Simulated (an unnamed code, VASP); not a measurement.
# One calculation of Al5Co3Ru2, two programs

```
Al Co Ru
1.0
     2.91579    0.00000    0.00000
     0.00000    2.91579    0.00000
     0.00000    0.00000   14.67070
Al Co Ru
5 3 2
Cartesian
  0.0000 0.0000 8.7633
  0.0000 0.0000 11.8116
  0.0000 0.0000 0.0000
  0.0000 0.0000 2.8591
  0.0000 0.0000 5.9074
  1.4579 1.4579 13.2719
  1.4579 1.4579 1.3988
  1.4579 1.4579 7.3353
  1.4579 1.4579 10.2921
  1.4579 1.4579 4.3786
```

Alike in both runs: functional PBE; k mesh 6 × 6 × 1; occupations gaussian, width 0.1 eV; collinear spin.

The unnamed code relaxed the structure, and its values are those at the end. VASP's run is a single point on that final structure, the one shown.

|  | VASP | unnamed code |
| --- | --- | --- |
| version | VASP 6.6.1 | unnamed code |
| potentials or method | VASP PAW PBE potentials, release 64 (Al, Co, Ru_pv) | scalar-relativistic, plane waves, PAW |
| plane-wave cutoff (eV) | 600 | 420 |
| valence electrons in the cell | 70 | 98 |

|  | VASP | unnamed code | unnamed code less VASP |
| --- | --- | --- | --- |
| gap on the k mesh at the Fermi level (eV) | none | none | - |
| pressure (GPa) | 0.0 | -0.1 | -0.02 |
| rms of the force components (eV/Å) | 0.010 | 0.008 | -0.0022 |
| net moment per atom (μB) | 0.03 | 0.03 | 0.000 |
| size of the moment on the site where the two differ most (μB) | 0.10 | 0.10 | -0.007 |

Site moments also hang on the region over which each program counts them. A gap of «none» marks a metal or a gap that the smearing closes. With one functional, cell and mesh, what is left measures potentials, basis and numerics. VASP's potentials hold 70 valence electrons a cell and the unnamed code's 98, so a difference there can come from the potentials and not from the codes. The unnamed code's warnings: seeded moment not kept.

The k mesh is coarse, so the values compare programs but aren't converged.

How long it took:

- unnamed code: 94 s of wall time on 4 threads of an Intel Xeon at 2.5 GHz (Skylake/Cascade Lake), started by `dft run input.yaml --threads 4 --pin off --max-ram 8192MiB --backend cpu --events-out ev --progress --plain --runs-dir out`.

Each run was timed once on a shared host, so it is rough. The unnamed code's time covers its whole relaxation, of 5 steps. The unnamed code was a development build.
